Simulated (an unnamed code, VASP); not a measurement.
**GaSb: VASP beside the unnamed code**

The input INCAR:

```
PREC = Accurate
ENCUT = 400
EDIFF = 1E-6
ISMEAR = 0
SIGMA = 0.05
LREAL = False
LASPH = True
NELM = 120
ALGO = Normal
ISIF = 2
LWAVE = False
LCHARG = False
LDIPOL = True
IDIPOL = 3
DIPOL = 0.5 0.5 0.389
GGA = PE
IVDW = 12
NBANDS = 26
GGA_COMPAT = False
NELMDL = -8
```

File KPOINTS:

```
Automatic mesh
0
Gamma
  6 6 1
```

POSCAR

```
GaSb
1.0
    4.3491655765      0.0000000000      0.0000000000
   -2.1745827882      3.7664878745      0.0000000000
    0.0000000000      0.0000000000     18.9102903910
Ga Sb
2 2
Direct
    0.3333333333      0.6666666667      0.2752546411
    0.0000000000      1.0000000000      0.5399330301
    0.6666666667      0.3333333333      0.2379656741
    0.3333333333      0.6666666667      0.5026440630
```

Input for the unnamed code:

```yaml
crystal:
  lattice:
    - [4.3491655765, 0.0, 0.0]
    - [-2.1745827882, 3.7664878745, 0.0]
    - [0.0, 0.0, 18.910290391]
  atoms:
    - { symbol: Ga, position: [0.3333333333, 0.6666666667, 0.2752546411] }
    - { symbol: Sb, position: [0.6666666667, 0.3333333333, 0.2379656741] }
    - { symbol: Ga, position: [0.0, 1.0, 0.5399330301] }
    - { symbol: Sb, position: [0.3333333333, 0.6666666667, 0.502644063] }
basis:
  ecutwfc: 420
kpoints:
  mp_grid: { grid: [6, 6, 1] }
hamiltonian:
  xc: pbe
  pseudopotentials: { kind: paw, paw: { folder: soft_1 } }
  dispersion: d3bj
scf:
  occupations: { method: gaussian, width: 0.05 }
output:
  forces: true
  eigenvalues: true
efield:
  axis: 3
  dipole_correction: true
  ramp_width: 0.04
```

Alike in both runs: task single point; functional PBE; dispersion D3(BJ); k mesh 6 × 6 × 1; occupations gaussian, width 0.05 eV; no spin polarisation.

|  | VASP | unnamed code |
| --- | --- | --- |
| version | VASP 6.6.1 | unnamed code |
| potentials or method | VASP PAW PBE potentials, release 64 (Ga_d, Sb), cutoff 400 eV | scalar-relativistic, plane waves, PAW |
| valence electrons in the cell | 36 | 56 |

```tsv
	VASP	unnamed code	unnamed code less VASP
gap on the k mesh at the Fermi level (eV)	0.27	0.29	+0.018
least direct gap on the mesh (eV)	0.27	0.29	+0.018
rms of the force components (eV/Å)	0.071	0.065	-0.0056
```

VASP's potentials hold 36 valence electrons a cell and the unnamed code's 56, so a difference there can come from the potentials and not from the codes.

Neither program's run includes spin-orbit coupling.

Cost of the runs:

- unnamed code: 8.1 s of wall time on 1 thread of an Arm Neoverse V2, started by `dft run input.yaml --threads 1 --pin off --max-ram 3072MiB --backend cpu --events-out ev --progress --plain --runs-dir out`.

Each time is that of a single run on a host shared with other jobs, which can slow it. A time includes anything else that the run computed. The unnamed code was a development build.
